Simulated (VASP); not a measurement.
A run of VASP 6.6.1:

File INCAR:

```
SYSTEM = OF2
PREC = Accurate
ENCUT = 520
EDIFF = 1E-8
ISMEAR = -1
SIGMA = 0.05
LREAL = .False.
LASPH = .True.
NELM = 100
ALGO = Fast
ISIF = 2
LWAVE = .False.
LCHARG = .False.
GGA = PE
LEFG = .True.
NBANDS = 52
```

Contents of KPOINTS:

```
Automatic mesh
0
Gamma
  4 10 6
  0 0 0
```

The input POSCAR:

```
OF2
1.0
    9.5807929700      0.0000000000      0.0000000000
    0.0000000000      3.1497532700      0.0000000000
    0.0000000000      0.0000000000      5.4113425600
O F
4 8
Direct
    0.3804186100      0.2500000000      0.9189550700
    0.8804186100      0.2500000000      0.5810449300
    0.6195813900      0.7500000000      0.0810449300
    0.1195813900      0.7500000000      0.4189550700
    0.9531970000      0.2500000000      0.8090997200
    0.4531970000      0.2500000000      0.6909002800
    0.0468030000      0.7500000000      0.1909002800
    0.5468030000      0.7500000000      0.3090997200
    0.2382695000      0.2500000000      0.8479408900
    0.7382695000      0.2500000000      0.6520591100
    0.7617305000      0.7500000000      0.1520591100
    0.2617305000      0.7500000000      0.3479408900
```

Potentials or basis: VASP PAW PBE potentials, release 64 (O, F).

Run with:

```console
$ cat potpaw_PBE.64/O/POTCAR potpaw_PBE.64/F/POTCAR > POTCAR
$ mpirun -np 1 vasp_std > vasp.out
```

Hardware: 1 thread of AMD EPYC 9R45 (Zen 5) (shared host).

Q: Estimate the wall time of this run.

A: Run time: 6.6 min on 1 thread of AMD EPYC 9R45 (Zen 5) (shared host), peak memory 0.48 GiB. Counts: scf iterations 18, k points 72.
